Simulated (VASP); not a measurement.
# K2RbYCl6 (Fm-3m) in VASP: further runs

K2RbYCl6 is run at these levels: LDA; tasks: single point, relaxation of cell and atoms.

All numbers are computed with VASP 6.6.1; they aren't measurements. Logs are shortened: lines on timing, memory, paths and dates and some standing lists are left out, and cuts for length are marked.

## 1. The cell of the first run

It takes space group Fm-3m (No. 225, cubic). The conventional cell has a = 11.017 Å, b = 11.017 Å, c = 11.017 Å, α = 90.00°, β = 90.00°, γ = 90.00°. Within 5.1 Å of K (site symmetry -43m) lie 12 Cl at 3.90 Å and 4 Y at 4.77 Å and 4 Rb at 4.77 Å. Rb (site symmetry m-3m) has 6 Cl at 2.94 Å within 3.9 Å. Within 3.4 Å of Y (site symmetry m-3m) lie 6 Cl at 2.57 Å. Within 3.4 Å of Cl (site symmetry 4mm) lie 1 Y at 2.57 Å and 1 Rb at 2.94 Å.

## 2. Single point, LDA

Contents of INCAR:

```
SYSTEM = K2RbYCl6
  PREC = Accurate
  ENCUT = 520
  EDIFF = 1E-6
  ISMEAR = 0
  SIGMA = 0.01
  LREAL = .False.
  LASPH = .True.
  NELM = 60
  ALGO = Normal
  ISIF = 2
  LWAVE = .False.
  LCHARG = .False.
  NBANDS = 51
```

Contents of KPOINTS:

```
regular mesh
0
Gamma
  4 4 4
  0 0 0
```

Contents of POSCAR:

```
K2RbYCl6
1.0
    0.0000000000      5.5086179737      5.5086179737
    5.5086179737      0.0000000000      5.5086179737
    5.5086179737      5.5086179737      0.0000000000
K Rb Y Cl
2 1 1 6
Direct
    0.7500000000      0.7500000000      0.7500000000
    0.2500000000      0.2500000000      0.2500000000
    0.5000000000      0.5000000000      0.5000000000
    0.0000000000      0.0000000000      0.0000000000
    0.7669634014      0.2330365986      0.2330365986
    0.2330365986      0.2330365986      0.7669634014
    0.2330365986      0.7669634014      0.7669634014
    0.2330365986      0.7669634014      0.2330365986
    0.7669634014      0.2330365986      0.7669634014
    0.7669634014      0.7669634014      0.2330365986
```

Potentials or basis: VASP PAW LDA potentials, release 64 (K_sv, Rb_sv, Y_sv, Cl).

Command:

```bash
$ cat potpaw_LDA.64/K_sv/POTCAR potpaw_LDA.64/Rb_sv/POTCAR potpaw_LDA.64/Y_sv/POTCAR potpaw_LDA.64/Cl/POTCAR > POTCAR
$ mpirun -np 1 vasp_std > vasp.out
```

OUTCAR:

```text
SYSTEM = K2RbYCl6
   PREC = Accurate
   ENCUT = 520
   EDIFF = 1E-6
   ISMEAR = 0
   LREAL = .False.
   LASPH = .True.
   NELM = 60
   ISIF = 2

 ion  position               nearest neighbor table
   1  0.750  0.750  0.750-   3 4.77   3 4.77   3 4.77   3 4.77
   2  0.250  0.250  0.250-   3 4.77   3 4.77   3 4.77   3 4.77
   3  0.500  0.500  0.500-   5 2.94   6 2.94   7 2.94   8 2.94   9 2.94  10 2.94   1 4.77   2 4.77
                             2 4.77   2 4.77   1 4.77   1 4.77   2 4.77   1 4.77
   4  0.000  0.000  0.000-   5 2.57   6 2.57   7 2.57   8 2.57   9 2.57  10 2.57
   5  0.767  0.233  0.233-   4 2.57   3 2.94
   6  0.233  0.233  0.767-   4 2.57   3 2.94
   7  0.233  0.767  0.767-   4 2.57   3 2.94
   8  0.233  0.767  0.233-   4 2.57   3 2.94
   9  0.767  0.233  0.767-   4 2.57   3 2.94
  10  0.767  0.767  0.233-   4 2.57   3 2.94

  LATTYP: Found a face centered cubic cell.
 ALAT       =    11.0172359474

  Lattice vectors:

 A1 = (   0.0000000000,   5.5086179737,   5.5086179737)
 A2 = (   5.5086179737,   0.0000000000,   5.5086179737)
 A3 = (   5.5086179737,   5.5086179737,   0.0000000000)

Analysis of symmetry for initial positions (statically):
=====================================================================
 Subroutine PRICEL returns:
 Original cell was already a primitive cell.

 Routine SETGRP: Setting up the symmetry group for a
 face centered cubic supercell.

 Subroutine GETGRP returns: Found 48 space group operations
 (whereof 48 operations were pure point group operations)
 out of a pool of 48 trial point group operations.

The static configuration has the point symmetry O_h .

Analysis of symmetry for dynamics (positions and initial velocities):
=====================================================================
 Subroutine PRICEL returns:
 Original cell was already a primitive cell.

 Routine SETGRP: Setting up the symmetry group for a
 face centered cubic supercell.

 Subroutine GETGRP returns: Found 48 space group operations
 (whereof 48 operations were pure point group operations)
 out of a pool of 48 trial point group operations.

The dynamic configuration has the point symmetry O_h .

 Subroutine INISYM returns: Found 48 space group operations
 (whereof 48 operations are pure point group operations),
 and found     1 'primitive' translations

----------------------------------------------------------------------------------------

                                     Primitive cell

  volume of cell :     334.3166

  direct lattice vectors                    reciprocal lattice vectors
     0.000000000  5.508617974  5.508617974    -0.090766868  0.090766868  0.090766868
     5.508617974  0.000000000  5.508617974     0.090766868 -0.090766868  0.090766868
     5.508617974  5.508617974  0.000000000     0.090766868  0.090766868 -0.090766868

  length of vectors
     7.790362248  7.790362248  7.790362248     0.157212827  0.157212827  0.157212827

  position of ions in fractional coordinates (direct lattice)
     0.750000000  0.750000000  0.750000000
     0.250000000  0.250000000  0.250000000
     0.500000000  0.500000000  0.500000000
     0.000000000  0.000000000  0.000000000
     0.766963401  0.233036599  0.233036599
     0.233036599  0.233036599  0.766963401
     0.233036599  0.766963401  0.766963401
     0.233036599  0.766963401  0.233036599
     0.766963401  0.233036599  0.766963401
     0.766963401  0.766963401  0.233036599

  ion indices of the primitive-cell ions
   primitive index   ion index
                 1           1
                 2           2
                 3           3
                 4           4
                 5           5
                 6           6
                 7           7
                 8           8
                 9           9
                10          10

----------------------------------------------------------------------------------------

 KPOINTS: regular mesh

Automatic generation of k-mesh.
 Grid dimensions read from file:
 generate k-points for:    4    4    4

 Generating k-lattice:

  Cartesian coordinates                     Fractional coordinates (reciprocal lattice)
    -0.022691717  0.022691717  0.022691717     0.250000000  0.000000000  0.000000000
     0.022691717 -0.022691717  0.022691717     0.000000000  0.250000000  0.000000000
     0.022691717  0.022691717 -0.022691717     0.000000000  0.000000000  0.250000000

  Length of vectors
     0.039303207  0.039303207  0.039303207

  Shift w.r.t. Gamma in fractional coordinates (k-lattice)
     0.000000000  0.000000000  0.000000000

 Subroutine IBZKPT returns following result:
 ===========================================

 Found      8 irreducible k-points:

 Following reciprocal coordinates:
            Coordinates               Weight
  0.000000  0.000000  0.000000      1.000000
  0.250000  0.000000  0.000000      8.000000
  0.500000  0.000000  0.000000      4.000000
  0.250000  0.250000  0.000000      6.000000
  0.500000  0.250000  0.000000     24.000000
 -0.250000  0.250000  0.000000     12.000000
  0.500000  0.500000  0.000000      3.000000
 -0.250000  0.500000  0.250000      6.000000
   k-points           NKPTS =      8   k-points in BZ     NKDIM =      8   number of bands    NBANDS=     51
   number of dos      NEDOS =    301   number of ions     NIONS =     10
   total plane-waves  NPLWV = 216000
   dimension x,y,z NGX =    60 NGY =   60 NGZ =   60
   dimension x,y,z NGXF=   120 NGYF=  120 NGZF=  120
   ions per type =               2   1   1   6
   NGX,Y,Z   is equivalent  to a cutoff of  12.80, 12.80, 12.80 a.u.
   NGXF,Y,Z  is equivalent  to a cutoff of  25.61, 25.61, 25.61 a.u.
 SYSTEM =  K2RbYCl6
   PREC   = accura    normal or accurate (medium, high low for compatibility)
   ISTART =      0    job   : 0-new  1-cont  2-samecut
   ICHARG =      2    charge: 1-file 2-atom 10-const
   ISPIN  =      1    spin polarized calculation?
   LNONCOLLINEAR =      F non collinear calculations
   LSORBIT =      F    spin-orbit coupling
   LASPH  =      T    aspherical Exc in radial PAW
   ENCUT  =  520.0 eV  38.22 Ry    6.18 a.u.  14.48 14.48 14.48*2*pi/ulx,y,z
   NELM   =     60;   NELMIN=  2; NELMDL= -5     # of ELM steps
   EDIFF  = 0.1E-05   stopping-criterion for ELM
   LREAL  =      F    real-space projection
   EDIFFG = 0.1E-04   stopping-criterion for IOM
   NSW    =      0    number of steps for IOM
   IBRION =     -1    ionic relax: 0-MD 1-quasi-New 2-CG
   NFREE  =      0    steps in history (QN), initial steepest desc. (CG)
   ISIF   =      2    stress and relaxation
   ISYM   =      2    0-nonsym 1-usesym 2-fastsym
   POTIM  = 0.5000    time-step for ionic-motion
   TEBEG  =    0.0;   TEEND  =   0.0 temperature during run
   PSTRESS=    0.0 pullay stress
   NELECT =      80.0000    total number of electrons
   NUPDOWN=      -1.0000    fix difference up-down
   EMIN   =  10.00;   EMAX   =-10.00  energy-range for DOS
   EFERMI =   0.00;   METHOD = LEGACY
   ISMEAR =     0;   SIGMA  =   0.01  broadening in eV -4-tet -1-fermi 0-gaus
   EFERMI_NEDOS =   21; number of points for ismear=-14 and -15
   IALGO  =     38    algorithm
   IMIX   =      4    mixing-type and parameters
     AMIX     =   0.40;   BMIX     =  1.00
     AMIX_MAG =   1.60;   BMIX_MAG =  1.00
  volume/ion in A,a.u.               =      33.43       225.61
  Fermi-wavevector in a.u.,A,eV,Ry     =   1.016371  1.920662 14.054949  1.033010
  Thomas-Fermi vector in A             =   2.149711
   LORBIT       =      0    0 simple, 1 ext, 2 COOP (PROOUT), +10 PAW based schemes
   GGA     = CA    functional components
   LHFCALC =     F    Hartree Fock is set to
   AEXX    =    0.0000 exact exchange contribution
   IVDW    =     0    specifies the selected vdW correction
   LEPSILON=     F    determine dielectric tensor
   LRPA    =     F    only Hartree local field effects (RPA)
 non-spin polarized calculation
 Gauss-broadening in eV      SIGMA  =   0.01
  energy-cutoff  :      520.00
  volume of cell :      334.32
 maximum number of plane-waves:      9089
 NGX is ok and might be reduce to    60

 number of electron      80.0000004 magnetization

 Free energy of the ion-electron system (eV)
  ---------------------------------------------------
  ext. energy  EPLUGINS =         0.00000000
  ---------------------------------------------------
  free energy    TOTEN  =       -44.02366106 eV

  energy without entropy =      -44.02366106  energy(sigma->0) =      -44.02366106

 E-fermi :  -1.5500     XC(G=0):  -7.8846

 val. band max:       -1.6780961342   @ k =   0.0000   0.0000   0.0000
 cond. band min:       2.5834644660   @ k =   0.0000   0.0000   0.0000
 fundamental gap:      4.2615606002
 Fermi energy:        -1.5500423836

 k-point     1 :       0.0000    0.0000    0.0000
  band No.  band energies     occupation
      1     -41.4052      2.00000
      2     -29.8904      2.00000
      3     -29.8900      2.00000
      4     -24.9519      2.00000
      5     -21.6972      2.00000
      6     -21.6972      2.00000
[... 43 lines left out ...]
     50       5.5389      0.00000
     51       6.0921      0.00000

 k-point     2 :       0.2500    0.0000    0.0000
  band No.  band energies     occupation
      1     -41.4052      2.00000
      2     -29.8903      2.00000
      3     -29.8900      2.00000
      4     -24.9519      2.00000
      5     -21.6972      2.00000
      6     -21.6972      2.00000
[... 43 lines left out ...]
     50       5.7360      0.00000
     51       6.3494      0.00000

 k-point     3 :       0.5000    0.0000    0.0000
  band No.  band energies     occupation
      1     -41.4053      2.00000
      2     -29.8902      2.00000
      3     -29.8902      2.00000
      4     -24.9519      2.00000
      5     -21.6972      2.00000
      6     -21.6971      2.00000
[... 259 lines left out ...]
     50       6.0051      0.00000
     51       6.3373      0.00000

 k-point     8 :      -0.2500    0.5000    0.2500
  band No.  band energies     occupation
      1     -41.4052      2.00000
      2     -29.8902      2.00000
      3     -29.8902      2.00000
      4     -24.9519      2.00000
      5     -21.6972      2.00000
      6     -21.6972      2.00000
[... 43 lines left out ...]
     50       6.0723      0.00000
     51       6.3239      0.00000

------------------------ aborting loop because EDIFF is reached ----------------------------------------

  FORCE on cell =-STRESS in cart. coord.  units (eV):
  Direction    XX          YY          ZZ          XY          YZ          ZX
  --------------------------------------------------------------------------------------
  -------------------------------------------------------------------------------------
  Total        0.0431540      0.0431540      0.0431540      0.0000000      0.0000000     -0.0000000
  in kB        0.2068109      0.2068109      0.2068109      0.0000000      0.0000000     -0.0000000
  external PRESSURE =       0.2068109 kB  Pullay stress =       0.0000000 kB

 VOLUME and BASIS-vectors are now :
 -----------------------------------------------------------------------------
  energy-cutoff  :      520.00
  volume of cell :      334.32
      direct lattice vectors                 reciprocal lattice vectors
     0.000000000  5.508617974  5.508617974    -0.090766868  0.090766868  0.090766868
     5.508617974  0.000000000  5.508617974     0.090766868 -0.090766868  0.090766868
     5.508617974  5.508617974  0.000000000     0.090766868  0.090766868 -0.090766868

 POSITION                                       TOTAL-FORCE (eV/Angst)
 -----------------------------------------------------------------------------------
      8.26293      8.26293      8.26293        -0.000000      0.000000      0.000000
      2.75431      2.75431      2.75431        -0.000000      0.000000      0.000000
      5.50862      5.50862      5.50862        -0.000000      0.000000      0.000000
      0.00000      0.00000      0.00000        -0.000000      0.000000      0.000000
      2.56742      5.50862      5.50862        -0.017039      0.000000      0.000000
      5.50862      5.50862      2.56742        -0.000000      0.000000     -0.017039
      8.44982      5.50862      5.50862         0.017039      0.000000      0.000000
      5.50862      2.56742      5.50862        -0.000000     -0.017039      0.000000
      5.50862      8.44982      5.50862        -0.000000      0.017039      0.000000
      5.50862      5.50862      8.44982        -0.000000      0.000000      0.017039
 -----------------------------------------------------------------------------------
    total drift:                                0.000000      0.000000      0.000000

  FREE ENERGIE OF THE ION-ELECTRON SYSTEM (eV)
  ---------------------------------------------------
  free  energy   TOTEN  =       -44.0236610639 eV

  energy  without entropy=      -44.0236610639  energy(sigma->0) =      -44.02366106
```

Run time: 4 min. Hardware: 1 thread of Oxide Virtual Turin-like, shared host; peak memory 0.43 GiB.

Results:

```yaml
Free_energy: -44.0237 eV
Pressure: 0.0 GPa
Largest_force: 0.017 eV/Å
Band_gap_on_the_k_mesh: 4.26 eV
```

Forces on the atoms (eV/Å):
```
K    0.000  0.000  0.000
K    0.000  0.000  0.000
Rb   0.000  0.000  0.000
Y    0.000  0.000  0.000
Cl  -0.017  0.000  0.000
Cl   0.000  0.000 -0.017
Cl   0.017  0.000  0.000
Cl   0.000 -0.017  0.000
Cl   0.000  0.017  0.000
Cl   0.000  0.000  0.017
```

Levels at points of the mesh, in eV from the valence-band top:
```
           k point  band 36  band 37  band 38  band 39  band 40  band 41  band 42  band 43  band 44  band 45
(0.00, 0.00, 0.00)    -0.19    -0.19     0.00     0.00     0.00     4.26     5.12     5.12     5.12     5.82
(0.50, 0.00, 0.00)    -0.40    -0.40    -0.23    -0.23    -0.16     5.17     5.52     5.52     5.73     5.92
(0.50, 0.50, 0.00)    -0.48    -0.47    -0.26    -0.26    -0.01     5.17     5.75     5.75     5.93     6.21
```

## 3. Relaxation of cell and atoms, LDA

This run uses another cell than the first one, of 37.78 Å³/atom.

Contents of INCAR:

```
SYSTEM = K2RbYCl6
PREC     = Accurate       ! precision mode
ENCUT    = 600            ! plane-wave cutoff, eV
EDIFF    = 1E-7           ! SCF threshold, eV
ISMEAR   = 0              ! smearing method
SIGMA    = 0.01           ! smearing width, eV
LREAL    = .FALSE.        ! projectors in reciprocal space
LASPH    = .TRUE.         ! aspherical terms in the spheres
NELM     = 80             ! most SCF steps
ALGO     = Normal         ! electronic algorithm
ISIF     = 3              ! what is computed and relaxed
LWAVE    = .FALSE.        ! write WAVECAR
LCHARG   = .FALSE.        ! write CHGCAR
IBRION   = 2              ! ionic algorithm
NSW      = 80             ! ionic steps
EDIFFG   = -0.01          ! ionic threshold
```

Contents of KPOINTS:

```
Automatic mesh
0
G
  4 4 4
  0 0 0
```

Contents of POSCAR:

```
K2RbYCl6
1.0
    0.0000000000      5.7377940000      5.7377940000
    5.7377940000      0.0000000000      5.7377940000
    5.7377940000      5.7377940000      0.0000000000
K Rb Y Cl
2 1 1 6
Direct
    0.7500000000      0.7500000000      0.7500000000
    0.2500000000      0.2500000000      0.2500000000
    0.5000000000      0.5000000000      0.5000000000
    0.0000000000      0.0000000000      0.0000000000
    0.7703080000      0.2296920000      0.2296920000
    0.2296920000      0.2296920000      0.7703080000
    0.2296920000      0.7703080000      0.7703080000
    0.2296920000      0.7703080000      0.2296920000
    0.7703080000      0.2296920000      0.7703080000
    0.7703080000      0.7703080000      0.2296920000
```

Potentials or basis: VASP PAW LDA potentials, release 64 (K_sv, Rb_sv, Y_sv, Cl).

Command:

```bash
$ cat potpaw_LDA.64/K_sv/POTCAR potpaw_LDA.64/Rb_sv/POTCAR potpaw_LDA.64/Y_sv/POTCAR potpaw_LDA.64/Cl/POTCAR > POTCAR
$ mpirun -np 1 vasp_std > vasp.out
```

Wall time 32 min (1 thread of Oxide Virtual Turin-like, shared host); peak memory 0.66 GiB.

The run converged. Its results:

- Free energy: -44.0264 eV
- Relaxed volume: 33.54 Å³/atom
- Relaxed cell: a = 7.799 Å, b = 7.799 Å, c = 7.799 Å, α = 60.00°, β = 60.00°, γ = 60.00°
- Space group after relaxing (to 0.1 Å): Fm-3m (No. 225)
- Energy gained by relaxing: 28.6 meV/atom
- Ionic steps: 9
- Pressure after relaxing: 0.0 GPa
- Largest force after relaxing: 0.006 eV/Å
- Band gap on the k mesh: 4.26 eV

Forces on the atoms (eV/Å):
```
K    0.000  0.000  0.000
K    0.000  0.000  0.000
Rb   0.000  0.000  0.000
Y    0.000  0.000  0.000
Cl  -0.006  0.000  0.000
Cl   0.000  0.000 -0.006
Cl   0.006  0.000  0.000
Cl   0.000 -0.006  0.000
Cl   0.000  0.006  0.000
Cl   0.000  0.000  0.006
```

Step by step:
| step | energy change (eV) | largest force (eV/Å) | pressure (GPa) | volume (Å³) |
| --- | --- | --- | --- | --- |
| 1 | 0.0000 | 0.2269 | -2.10 | 377.80 |
| 2 | -0.2220 | 0.2755 | -0.48 | 351.35 |
| 3 | -0.2268 | 0.3671 | -0.17 | 347.34 |
| 4 | -0.2619 | 0.2406 | -0.11 | 342.78 |
| 5 | -0.2856 | 0.0159 | 0.07 | 334.20 |
| 6 | -0.2859 | 0.0139 | 0.04 | 335.16 |
| 7 | -0.2859 | 0.0065 | 0.05 | 334.91 |
| 8 | -0.2860 | 0.0104 | -0.02 | 335.63 |
| 9 | -0.2860 | 0.0057 | 0.00 | 335.43 |

Final structure:
```cif
data_structure
_symmetry_space_group_name_H-M 'P 1'
_symmetry_Int_Tables_number 1
_cell_length_a 7.7990
_cell_length_b 7.7990
_cell_length_c 7.7990
_cell_angle_alpha 60.000
_cell_angle_beta 60.000
_cell_angle_gamma 60.000
_cell_volume 335.43
loop_
_atom_site_label
_atom_site_type_symbol
_atom_site_fract_x
_atom_site_fract_y
_atom_site_fract_z
_atom_site_occupancy
K1 K 0.75000 0.75000 0.75000 1
K2 K 0.25000 0.25000 0.25000 1
Rb1 Rb 0.50000 0.50000 0.50000 1
Y1 Y 0.00000 0.00000 0.00000 1
Cl1 Cl 0.76718 0.23282 0.23282 1
Cl2 Cl 0.23282 0.23282 0.76718 1
Cl3 Cl 0.23282 0.76718 0.76718 1
Cl4 Cl 0.23282 0.76718 0.23282 1
Cl5 Cl 0.76718 0.23282 0.76718 1
Cl6 Cl 0.76718 0.76718 0.23282 1
```

Levels at points of the mesh, in eV from the valence-band top:
```tsv
k point	band 38	band 39	band 40	band 41	band 42	band 43
(0.00, 0.00, 0.00)	0.00	0.00	0.00	4.26	5.12	5.12
(0.50, 0.00, 0.00)	-0.22	-0.22	-0.15	5.16	5.52	5.52
(0.50, 0.50, 0.00)	-0.26	-0.26	-0.01	5.17	5.75	5.75
```

A k mesh can miss the band edges.
